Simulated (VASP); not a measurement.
# W (Im-3m) in VASP: single point with r2SCAN

Aim: the single point of W with r2SCAN.

All numbers are computed with VASP 6.6.1; they aren't measurements. Logs are shortened: lines on timing, memory, paths and dates and some standing lists are left out, and cuts for length are marked.

## 1. The cell of the first run

The structure is cubic, space group Im-3m (No. 229). The conventional cell has a = 3.240 Å, b = 3.240 Å, c = 3.240 Å, α = 90.00°, β = 90.00°, γ = 90.00°. Within 3.7 Å of W (site symmetry m-3m) lie 14 W at 2.81 to 3.24 Å.

## 2. Single point, r2SCAN

POSCAR reads:

```
W
1.0
   -1.6198176400      1.6198176400      1.6198176400
    1.6198176400     -1.6198176400      1.6198176400
    1.6198176400      1.6198176400     -1.6198176400
W
1
Direct
    0.0000000000      0.0000000000      0.0000000000
```

INCAR.step1 reads:

```
PREC = Accurate
ENCUT = 550
ISMEAR = -1
SIGMA = 0.1
LREAL = F
LASPH = T
NELM = 120
NBANDS = 13
GGA = PE
ALGO = Normal
EDIFF = 1E-5
LWAVE = T
LCHARG = F
GGA_COMPAT = F
```

INCAR.step2 reads:

```
PREC = Accurate
ENCUT = 550
EDIFF = 1E-6
ISMEAR = -1
SIGMA = 0.1
LREAL = F
LASPH = T
NELM = 120
ALGO = Normal
ISIF = 2
LWAVE = F
LCHARG = F
METAGGA = R2SCAN
LMIXTAU = T
NBANDS = 13
ISTART = 1
GGA_COMPAT = F
```

KPOINTS reads:

```
Automatic mesh
0
Gamma
  14 14 14
```

Potentials or basis: VASP PAW PBE potentials, release 64 (W_sv).

The run is started by

```
> cat potpaw_PBE.64/W_sv/POTCAR > POTCAR
> cp INCAR.step1 INCAR
> mpirun -np 1 vasp_std > vasp.out
> cp INCAR.step2 INCAR
> mpirun -np 1 vasp_std > vasp.out
```

OUTCAR:

```text
PREC = Accurate
   ENCUT = 550
   EDIFF = 1E-6
   ISMEAR = -1
   LREAL = F
   LASPH = T
   NELM = 120
   ISIF = 2
   METAGGA = R2SCAN
   ISTART = 1

 ion  position               nearest neighbor table
   1  0.000  0.000  0.000-

  LATTYP: Found a body centered cubic cell.
 ALAT       =     3.2396352800

  Lattice vectors:

 A1 = (  -1.6198176400,   1.6198176400,   1.6198176400)
 A2 = (   1.6198176400,  -1.6198176400,   1.6198176400)
 A3 = (   1.6198176400,   1.6198176400,  -1.6198176400)

Analysis of symmetry for initial positions (statically):
=====================================================================
 Subroutine PRICEL returns:
 Original cell was already a primitive cell.

 Routine SETGRP: Setting up the symmetry group for a
 body centered cubic supercell.

 Subroutine GETGRP returns: Found 48 space group operations
 (whereof 48 operations were pure point group operations)
 out of a pool of 48 trial point group operations.

The static configuration has the point symmetry O_h .

Analysis of symmetry for dynamics (positions and initial velocities):
=====================================================================
 Subroutine PRICEL returns:
 Original cell was already a primitive cell.

 Routine SETGRP: Setting up the symmetry group for a
 body centered cubic supercell.

 Subroutine GETGRP returns: Found 48 space group operations
 (whereof 48 operations were pure point group operations)
 out of a pool of 48 trial point group operations.

The dynamic configuration has the point symmetry O_h .

 Subroutine INISYM returns: Found 48 space group operations
 (whereof 48 operations are pure point group operations),
 and found     1 'primitive' translations

----------------------------------------------------------------------------------------

                                     Primitive cell

  volume of cell :      17.0004

  direct lattice vectors                    reciprocal lattice vectors
    -1.619817640  1.619817640  1.619817640     0.000000000  0.308676722  0.308676722
     1.619817640 -1.619817640  1.619817640     0.308676722  0.000000000  0.308676722
     1.619817640  1.619817640 -1.619817640     0.308676722  0.308676722  0.000000000

  length of vectors
     2.805606451  2.805606451  2.805606451     0.436534807  0.436534807  0.436534807

  position of ions in fractional coordinates (direct lattice)
     0.000000000  0.000000000  0.000000000

  ion indices of the primitive-cell ions
   primitive index   ion index
                 1           1

----------------------------------------------------------------------------------------

 KPOINTS: Automatic mesh

Automatic generation of k-mesh.
 Grid dimensions read from file:
 generate k-points for:   14   14   14

 Generating k-lattice:

  Cartesian coordinates                     Fractional coordinates (reciprocal lattice)
     0.000000000  0.022048337  0.022048337     0.071428571  0.000000000  0.000000000
     0.022048337  0.000000000  0.022048337     0.000000000  0.071428571  0.000000000
     0.022048337  0.022048337  0.000000000     0.000000000  0.000000000  0.071428571

  Length of vectors
     0.031181058  0.031181058  0.031181058

  Shift w.r.t. Gamma in fractional coordinates (k-lattice)
     0.000000000  0.000000000  0.000000000

 Subroutine IBZKPT returns following result:
 ===========================================

 Found    104 irreducible k-points:

 Following reciprocal coordinates:
            Coordinates               Weight
  0.000000  0.000000  0.000000      1.000000
  0.071429  0.000000  0.000000     12.000000
  0.142857  0.000000  0.000000     12.000000
  0.214286  0.000000  0.000000     12.000000
  0.285714  0.000000  0.000000     12.000000
  0.357143  0.000000  0.000000     12.000000
[... 16 lines left out ...]
  0.285714  0.285714  0.000000     24.000000
  0.357143  0.285714  0.000000     24.000000
 [... further k-points ...]
   k-points           NKPTS =    104   k-points in BZ     NKDIM =    104   number of bands    NBANDS=     13
   number of dos      NEDOS =    301   number of ions     NIONS =      1
   total plane-waves  NPLWV =  13824
   dimension x,y,z NGX =    24 NGY =   24 NGZ =   24
   dimension x,y,z NGXF=    48 NGYF=   48 NGZF=   48
   ions per type =               1
   NGX,Y,Z   is equivalent  to a cutoff of  14.22, 14.22, 14.22 a.u.
   NGXF,Y,Z  is equivalent  to a cutoff of  28.44, 28.44, 28.44 a.u.
 SYSTEM =  unknown system
   PREC   = accura    normal or accurate (medium, high low for compatibility)
   ISTART =      1    job   : 0-new  1-cont  2-samecut
   ICHARG =      0    charge: 1-file 2-atom 10-const
   ISPIN  =      1    spin polarized calculation?
   LNONCOLLINEAR =      F non collinear calculations
   LSORBIT =      F    spin-orbit coupling
   LASPH  =      T    aspherical Exc in radial PAW
   ENCUT  =  550.0 eV  40.42 Ry    6.36 a.u.   5.36  5.36  5.36*2*pi/ulx,y,z
   NELM   =    120;   NELMIN=  2; NELMDL=  0     # of ELM steps
   EDIFF  = 0.1E-05   stopping-criterion for ELM
   LREAL  =      F    real-space projection
   EDIFFG = 0.1E-04   stopping-criterion for IOM
   NSW    =      0    number of steps for IOM
   IBRION =     -1    ionic relax: 0-MD 1-quasi-New 2-CG
   NFREE  =      0    steps in history (QN), initial steepest desc. (CG)
   ISIF   =      2    stress and relaxation
   ISYM   =      2    0-nonsym 1-usesym 2-fastsym
   POTIM  = 0.5000    time-step for ionic-motion
   TEBEG  =    0.0;   TEEND  =   0.0 temperature during run
   PSTRESS=    0.0 pullay stress
   NELECT =      14.0000    total number of electrons
   NUPDOWN=      -1.0000    fix difference up-down
   EMIN   =  10.00;   EMAX   =-10.00  energy-range for DOS
   EFERMI =   0.00;   METHOD = LEGACY
   ISMEAR =    -1;   SIGMA  =   0.10  broadening in eV -4-tet -1-fermi 0-gaus
   EFERMI_NEDOS =   21; number of points for ismear=-14 and -15
   IALGO  =     38    algorithm
   IMIX   =      4    mixing-type and parameters
     AMIX     =   0.40;   BMIX     =  1.00
     AMIX_MAG =   1.60;   BMIX_MAG =  1.00
  volume/ion in A,a.u.               =      17.00       114.72
  Fermi-wavevector in a.u.,A,eV,Ry     =   1.534492  2.899770 32.037185  2.354667
  Thomas-Fermi vector in A             =   2.641413
   LORBIT       =      0    0 simple, 1 ext, 2 COOP (PROOUT), +10 PAW based schemes
   METAGGA = R2SCAN    functional components
   LHFCALC =     F    Hartree Fock is set to
   AEXX    =    0.0000 exact exchange contribution
   IVDW    =     0    specifies the selected vdW correction
   LEPSILON=     F    determine dielectric tensor
   LRPA    =     F    only Hartree local field effects (RPA)
 non-spin polarized calculation
  energy-cutoff  :      550.00
  volume of cell :       17.00
 maximum number of plane-waves:       531
 NGX is ok and might be reduce to    24

 number of electron      13.9999998 magnetization

 Free energy of the ion-electron system (eV)
  ---------------------------------------------------
  ext. energy  EPLUGINS =         0.00000000
  ---------------------------------------------------
  free energy    TOTEN  =       -51.29611869 eV

  energy without entropy =      -51.28085896  energy(sigma->0) =      -51.28848883

 E-fermi :  10.3355     XC(G=0): -14.5127

 val. band max:       10.2560518218   @ k =  -0.4286  -0.4286   0.2857
 cond. band min:      10.3642233118   @ k =  -0.4286   0.5000   0.2857
 fundamental gap:      0.1081714899
 Fermi energy:        10.3355010923

 k-point     1 :       0.0000    0.0000    0.0000
  band No.  band energies     occupation
      1     -65.9173      2.00000
      2     -28.8744      2.00000
      3     -28.8744      2.00000
      4     -28.8744      2.00000
      5       0.5745      2.00000
      6       9.1301      1.99999
      7       9.1301      1.99999
      8       9.1301      1.99999
      9      12.7020      0.00000
     10      12.7021      0.00000
     11      25.4021      0.00000
     12      25.4021      0.00000
     13      25.4021      0.00000

 k-point     2 :       0.0714    0.0000    0.0000
  band No.  band energies     occupation
      1     -65.9118      2.00000
      2     -28.9320      2.00000
      3     -28.8926      2.00000
      4     -28.8745      2.00000
      5       0.8112      2.00000
      6       8.9888      2.00000
      7       9.0951      1.99999
      8       9.3560      1.99989
      9      12.4849      0.00000
     10      12.7032      0.00000
     11      25.5912      0.00000
     12      25.8064      0.00000
     13      25.9264      0.00000

 k-point     3 :       0.1429    0.0000    0.0000
  band No.  band energies     occupation
      1     -65.8965      2.00000
      2     -29.0913      2.00000
      3     -28.9432      2.00000
      4     -28.8750      2.00000
      5       1.4817      2.00000
      6       8.6159      2.00000
      7       8.9337      2.00000
      8      10.0208      1.91754
      9      12.1018      0.00000
     10      12.7235      0.00000
     11      25.9605      0.00000
     12      26.9619      0.00000
     13      27.0445      0.00000

 k-point     4 :       0.2143    0.0000    0.0000
  band No.  band energies     occupation
      1     -65.8743      2.00000
      2     -29.3159      2.00000
      3     -29.0157      2.00000
      4     -28.8758      2.00000
      5       2.4511      2.00000
      6       8.1269      2.00000
      7       8.6286      2.00000
      8      11.0847      0.00111
      9      11.9717      0.00000
     10      12.7995      0.00000
     11      25.8296      0.00000
     12      27.2768      0.00000
     13      28.7316      0.00000

 k-point     5 :       0.2857    0.0000    0.0000
  band No.  band energies     occupation
      1     -65.8496      2.00000
      2     -29.5577      2.00000
      3     -29.0950      2.00000
      4     -28.8766      2.00000
      5       3.4343      2.00000
      6       7.6383      2.00000
      7       8.4944      2.00000
      8      12.1498      0.00000
      9      12.4688      0.00000
     10      12.9548      0.00000
     11      24.7929      0.00000
     12      25.6277      0.00000
     13      30.9501      0.00000
[... 257 lines left out ...]
 k-point    22 :       0.3571    0.2143   -0.0000
  band No.  band energies     occupation
      1     -65.7978      2.00000
      2     -29.8111      2.00000
      3     -29.3981      2.00000
      4     -28.9901      2.00000
      5       5.4814      2.00000
      6       7.1287      2.00000
      7       8.5717      2.00000
      8      12.3982      0.00000
      9      13.5871      0.00000
     10      18.2185      0.00000
     11      19.4340      0.00000
     12      23.3907      0.00000
     13      26.4502      0.00000

 k-point    23 :       0.2857    0.2857    0.0000
  band No.  band energies     occupation
      1     -65.7966      2.00000
      2     -29.7518      2.00000
      3     -29.4626      2.00000
      4     -29.0040      2.00000
      5       5.8608      2.00000
      6       7.2068      2.00000
      7       8.0636      2.00000
      8      12.5511      0.00000
      9      13.3576      0.00000
     10      18.5901      0.00000
     11      19.4008      0.00000
     12      23.1507      0.00000
     13      27.0199      0.00000

 k-point    24 :       0.3571    0.2857    0.0000
  band No.  band energies     occupation
      1     -65.7931      2.00000
      2     -29.7101      2.00000
      3     -29.5438      2.00000
      4     -29.0099      2.00000
      5       5.9808      2.00000
      6       7.3423      2.00000
      7       7.9668      2.00000
      8      12.7874      0.00000
      9      13.3330      0.00000
     10      18.4399      0.00000
     11      20.0066      0.00000
     12      22.0809      0.00000
     13      27.4180      0.00000

 [... further k-points ...]

------------------------ aborting loop because EDIFF is reached ----------------------------------------

  FORCE on cell =-STRESS in cart. coord.  units (eV):
  Direction    XX          YY          ZZ          XY          YZ          ZX
  --------------------------------------------------------------------------------------
  -------------------------------------------------------------------------------------
  Total       -1.8536521     -1.8536521     -1.8536521      0.0000000      0.0000000     -0.0000000
  in kB     -174.6949902   -174.6949902   -174.6949902      0.0000000      0.0000000     -0.0000000
  external PRESSURE =    -174.6949902 kB  Pullay stress =       0.0000000 kB

 VOLUME and BASIS-vectors are now :
 -----------------------------------------------------------------------------
  energy-cutoff  :      550.00
  volume of cell :       17.00
      direct lattice vectors                 reciprocal lattice vectors
    -1.619817640  1.619817640  1.619817640     0.000000000  0.308676722  0.308676722
     1.619817640 -1.619817640  1.619817640     0.308676722  0.000000000  0.308676722
     1.619817640  1.619817640 -1.619817640     0.308676722  0.308676722  0.000000000

 POSITION                                       TOTAL-FORCE (eV/Angst)
 -----------------------------------------------------------------------------------
      0.00000      0.00000      0.00000         0.000000      0.000000     -0.000000
 -----------------------------------------------------------------------------------
    total drift:                                0.000000      0.000000      0.000000

  FREE ENERGIE OF THE ION-ELECTRON SYSTEM (eV)
  ---------------------------------------------------
  free  energy   TOTEN  =       -51.2961186929 eV

  energy  without entropy=      -51.2808589604  energy(sigma->0) =      -51.28848883
```

Wall time 74 s (1 thread of Intel Xeon 8481C, shared host); peak memory 0.16 GiB.

Results:

- Free energy: -51.2961 eV
- Pressure: -17.5 GPa
- Band gap on the k mesh: zero (bands 7 and 8 overlap by 6.01 eV)

Caveat: the cell stands under tension; the PAW data sets were made with another functional, which shifts forces and pressure a little; spin-orbit coupling is left out, which moves the levels of the heavy elements.

The gap in the log of VASP goes by the Fermi energy; the results here count the filled bands.